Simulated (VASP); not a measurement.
# Ti7Cu5Ni4Ag4 in VASP: further runs, part 2 of 2

VASP 6.6.1. The steps go on from the part before.

## (4) Single point, PBE

INCAR

```
PREC     = Accurate       # precision mode
ENCUT    = 520            # plane-wave cutoff, eV
EDIFF    = 1E-7           # SCF threshold, eV
ISMEAR   = -1             # smearing method
SIGMA    = 0.1448         # smearing width, eV
LREAL    = Auto         
LASPH    = T              # aspherical terms in the spheres
NELM     = 60             # most SCF steps
ALGO     = Normal         # electronic algorithm
ISIF     = 2              # what is computed and relaxed
LWAVE    = F              # write WAVECAR
LCHARG   = F              # write CHGCAR
GGA      = PE             # functional
ISYM     = 0            
NBANDS   = 128            # bands
```

KPOINTS

```
Automatic mesh
0
Gamma
  1 1 1
  0.25 0.25 0.25
```

POSCAR

```
Ti7Cu5Ni4Ag4
1.0
    6.7185500000      0.1110650000      0.1315620000
    0.1110650000      6.6664200000      0.2049450000
    0.1315620000      0.2049450000      6.4951710000
Ti Cu Ni Ag
7 5 4 4
Direct
    0.7170855081      0.2054443001      0.0122564924
    0.9459760202      0.8777364486      0.9040833269
    0.3715966262      0.8625627438      0.1609655978
    1.0024763132      0.6192751595      0.2519342237
    0.1900240784      0.6809805689      0.8045987534
    0.1974975700      0.0988427774      0.8869865769
    0.7916007330      0.1982086259      0.5848638254
    0.5711421317      0.9693320858      0.7316562773
    0.6522967124      0.4720169323      0.3109055989
    0.4958285671      0.1654730491      0.4348042458
    0.4744757027      0.3605963505      0.7177956683
    0.0213111731      0.1945008883      0.2222570083
    0.9612292773      0.4086058949      0.9108422270
    0.4155302910      0.7234196882      0.4967266845
    0.8068711424      0.6362722370      0.5812188170
    0.1198931320      0.9279227981      0.4384491928
    0.6344527064      0.6280122399      0.8919717686
    0.7399074209      0.9098283416      0.3303682891
    0.3527996497      0.4109589163      0.1033182956
    0.1560921411      0.3281006809      0.5510682647
```

Launch:

```
cat potpaw_PBE.64/Ti_sv/POTCAR potpaw_PBE.64/Cu/POTCAR potpaw_PBE.64/Ni/POTCAR potpaw_PBE.64/Ag/POTCAR > POTCAR
mpirun -np 1 vasp_std > vasp.out
```

Wall time 2.9 min (1 thread of Intel Xeon Platinum 8488C (Sapphire Rapids), shared host); peak memory 0.35 GiB.

Results (log left out):

```yaml
Free_energy: -102.2256 eV
Pressure: 8.4 GPa
Largest_force: 3.636 eV/Å
Band_gap_on_the_k_mesh: zero (an odd number of electrons rules out a gap without spin polarisation)
```

Forces on the atoms (eV/Å):
```
Ti  -1.579 -0.708  0.256
Ti  -2.374  0.067  0.360
Ti   0.205  0.045  0.090
Ti   0.949 -0.265  0.478
Ti   1.135 -0.605 -1.326
Ti   1.326  1.388 -0.831
Ti   3.240  1.323  0.400
Cu  -1.313 -1.001  0.970
Cu  -0.051  0.602  0.058
Cu  -2.949 -0.450 -2.078
Cu   0.146  0.558  0.441
Cu   0.271  0.216 -0.237
Ni   0.625  0.374 -0.598
Ni   0.697 -0.618  0.356
Ni   2.125 -0.809 -0.490
Ni  -0.332 -0.745  1.174
Ag  -0.989  0.068  2.701
Ag   0.110 -0.227 -1.408
Ag  -1.118 -0.471  0.672
Ag  -0.123  1.260 -0.990
```

Stress tensor (GPa, compression positive):
```
10.15  0.62  0.17
 0.62  6.82 -1.74
 0.17 -1.74  8.13
```

Levels at points of the mesh, in eV from the Fermi level:
| k point | band 108 | band 109 | band 110 | band 111 | band 112 | band 113 | band 114 | band 115 |
| --- | --- | --- | --- | --- | --- | --- | --- | --- |
| (0.25, 0.25, 0.25) | -0.48 | -0.35 | -0.22 | -0.10 | 0.03 | 0.11 | 0.25 | 0.29 |

Caveat: the k points lie up to 0.97 Å⁻¹ apart, too coarse for converged energies and pressures of a metal; the atoms stand as in a frame of molecular dynamics.

## (5) Single point, PBE

INCAR

```
PREC     = Accurate       # precision mode
ENCUT    = 520            # plane-wave cutoff, eV
EDIFF    = 1E-6           # SCF threshold, eV
ISMEAR   = -1             # smearing method
SIGMA    = 0.1448         # smearing width, eV
LREAL    = Auto         
LASPH    = T              # aspherical terms in the spheres
NELM     = 80             # most SCF steps
ALGO     = Normal         # electronic algorithm
ISIF     = 2              # what is computed and relaxed
LWAVE    = F              # write WAVECAR
LCHARG   = T              # write CHGCAR
GGA      = PE             # functional
LELF     = T              # ELF
LVHAR    = T            
NBANDS   = 128            # bands
ISYM     = 0
```

KPOINTS is that of step 4.

POSCAR

```
Ti7Cu5Ni4Ag4
1.0
    6.7185500000      0.1110650000      0.1315620000
    0.1110650000      6.6664200000      0.2049450000
    0.1315620000      0.2049450000      6.4951710000
Ti Cu Ni Ag
7 5 4 4
Direct
    0.6486352510      0.2193787128      0.0119285049
    0.9189212815      0.8432579101      0.9547664543
    0.3686604846      0.8706793090      0.1347813504
    1.0416504085      0.6033908247      0.2701087402
    0.2358273470      0.6708234187      0.7706417856
    0.2377610494      0.1036083260      0.8686645313
    0.8621113093      0.2323778764      0.5796583690
    0.5480927343      0.9447942347      0.7130249487
    0.6385974624      0.4907660683      0.3332427720
    0.4704759831      0.1555747055      0.3840750275
    0.5592191092      0.3851891860      0.6875573280
    0.0019081900      0.2046389711      0.2372379758
    0.9694864129      0.4174422753      0.8936078390
    0.4153252090      0.7602827244      0.4771667816
    0.8916752040      0.6343152732      0.5885387287
    0.0840831891      0.9021977374      0.4278233679
    0.6044268767      0.6208259744      0.9104815273
    0.7271368426      0.8988998030      0.3037006112
    0.3116252594      0.4261727931      0.1127546872
    0.1833719582      0.3528028175      0.5367148987
```

Launch:

```
cat potpaw_PBE.64/Ti_sv/POTCAR potpaw_PBE.64/Cu/POTCAR potpaw_PBE.64/Ni/POTCAR potpaw_PBE.64/Ag/POTCAR > POTCAR
mpirun -np 1 vasp_std > vasp.out
```

It took 2.6 min on 1 thread of Intel Xeon Platinum 8488C (Sapphire Rapids), shared host; peak memory 0.36 GiB.

The run converged. Its results:

```
Free energy            : -102.2486 eV
Pressure               : 9.6 GPa
Largest force          : 3.267 eV/Å
Band gap on the k mesh : zero (an odd number of electrons rules out a gap without spin polarisation)
```

Forces in eV/Å, atoms in the order of the input:
```
Ti   1.310 -1.513  0.513
Ti   0.293  1.248 -1.125
Ti  -0.665  0.356  0.141
Ti  -2.142  1.127 -0.245
Ti  -1.351  0.457  0.010
Ti  -0.663  0.613 -0.465
Ti  -2.437 -1.974  0.916
Cu   1.072  1.449  0.337
Cu   0.444  0.201 -0.572
Cu  -0.349  0.030  0.531
Cu  -1.875 -1.235 -2.000
Cu   0.044 -0.509 -2.187
Ni   0.045 -0.370  0.449
Ni  -0.219 -1.310 -0.582
Ni  -1.323  0.035  1.201
Ni   1.276  0.674  0.912
Ag   1.637  1.407  1.987
Ag   0.911 -0.065  0.408
Ag   1.129 -1.261 -0.600
Ag   2.862  0.640  0.373
```

Stress tensor (GPa, compression positive):
```
10.67 -1.71 -2.12
-1.71  7.49  0.34
-2.12  0.34 10.57
```

Levels at points of the mesh, in eV from the Fermi level:
```tsv
k point	band 107	band 108	band 109	band 110	band 111	band 112	band 113	band 114	band 115	band 116
(0.25, 0.25, 0.25)	-0.61	-0.44	-0.39	-0.23	-0.06	0.01	0.12	0.22	0.32	0.39
```

Caveat: the k points lie up to 0.97 Å⁻¹ apart, too coarse for converged energies and pressures of a metal; the atoms stand as in a frame of molecular dynamics.

## (6) Overview

```csv
cell,smearing,gap on the mesh (eV),pressure (GPa),largest force (eV/Å)
"as given, atomic positions A",fermi-dirac 0.2016 eV,none,10.9,4.44
"as given, atomic positions B",fermi-dirac 0.1448 eV,none,11.3,3.93
"as given, atomic positions C",fermi-dirac 0.1448 eV,none,8.4,3.64
"as given, atomic positions D",fermi-dirac 0.1448 eV,none,9.6,3.27
```

Alike in all rows: task single point; level PBE; potentials or basis VASP PAW PBE potentials, release 64 (Ti_sv, Cu, Ni, Ag); no spin polarisation; k mesh 1 × 1 × 1, shifted; cutoff (eV) 520.

Caveats: all runs use coarse meshes; the atoms stand as in a frame of molecular dynamics.

Total energies depend on the potentials used, so only differences within one code and one set of settings carry meaning.
